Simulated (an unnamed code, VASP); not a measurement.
## Mg3CdS2 in VASP and in the unnamed code

Contents of INCAR:

```
SYSTEM = Mg3CdS2
PREC = Accurate ; ENCUT = 840
EDIFF = 1E-6 ; ISMEAR = 0
SIGMA = 0.1 ; LREAL = .FALSE.
LASPH = .TRUE. ; NELM = 120
ALGO = Normal ; ISIF = 2
LWAVE = .FALSE. ; LCHARG = .FALSE.
GGA = PE ; NBANDS = 40
GGA_COMPAT = .FALSE.
```

KPOINTS

```
regular mesh
0
G
  6 6 2
  0 0 0
```

Contents of POSCAR:

```
Mg3CdS2
1.0
    4.4705156700      0.0000000000      0.0000000000
   -2.2352578300      3.8715801400      0.0000000000
    0.0000000000      0.0000000000      8.7360987500
Mg Cd S
3 1 2
Direct
    0.3333333300      0.6666666700      0.5000000000
    0.6666666700      0.3333333300      0.5000000000
    0.0000000000      0.0000000000      0.0000000000
    0.0000000000      0.0000000000      0.5000000000
    0.0000000000      0.0000000000      0.2412058100
    0.0000000000      0.0000000000      0.7587941900
```

Input for the unnamed code:

```yaml
crystal:
  lattice:
    - [4.47051567, 0.0, 0.0]
    - [-2.23525783, 3.87158014, 0.0]
    - [0.0, 0.0, 8.73609875]
  atoms:
    - { symbol: Mg, position: [0.33333333, 0.66666667, 0.5] }
    - { symbol: Mg, position: [0.66666667, 0.33333333, 0.5] }
    - { symbol: Mg, position: [0.0, 0.0, 0.0] }
    - { symbol: Cd, position: [0.0, 0.0, 0.5] }
    - { symbol: S, position: [0.0, 0.0, 0.24120581] }
    - { symbol: S, position: [0.0, 0.0, 0.75879419] }
basis:
  ecutwfc: 420
kpoints:
  mp_grid: { grid: [6, 6, 2] }
hamiltonian:
  xc: pbe
scf:
  occupations: { method: gaussian, width: 0.1 }
  lower_state_search: "off"
output:
  forces: true
  stress: true
  eigenvalues: true
```

Alike in both runs: task single point; functional PBE; k mesh 6 × 6 × 2; occupations gaussian, width 0.1 eV; no spin polarisation.

|  | VASP | unnamed code |
| --- | --- | --- |
| version | VASP 6.6.1 | unnamed code |
| potentials or method | VASP PAW PBE potentials, release 64 (Mg_sv, Cd_sv_GW, S) | scalar-relativistic, plane waves, PAW |
| plane-wave cutoff (eV) | 840 | 420 |
| valence electrons in the cell | 62 | 62 |

|  | VASP | unnamed code | unnamed code less VASP |
| --- | --- | --- | --- |
| gap on the k mesh at the Fermi level (eV) | none | none | - |
| pressure (GPa) | 19.2 | 19.4 | +0.17 |
| traceless stress, the component that is largest in VASP (GPa) | 7.20 | 7.21 | +0.013 |
| rms of the force components (eV/Å) | 0.312 | 0.323 | +0.0109 |

Atom by atom the forces differ by 0.011 eV/Å (rms over components). A gap of «none» marks a metal or a gap that the smearing closes.

Run times:

- unnamed code: 2.4 s of wall time on 1 thread of an Intel Xeon 6975P-C (Granite Rapids), started by `dft run input.yaml --threads 1 --pin off --max-ram 2560MiB --backend cpu --events-out ev --progress --plain --runs-dir out`.

Each run was timed once on a host shared with other jobs, which can slow it. A time includes anything else that the run computed. The unnamed code was a development build. These times show the scale of the cost.
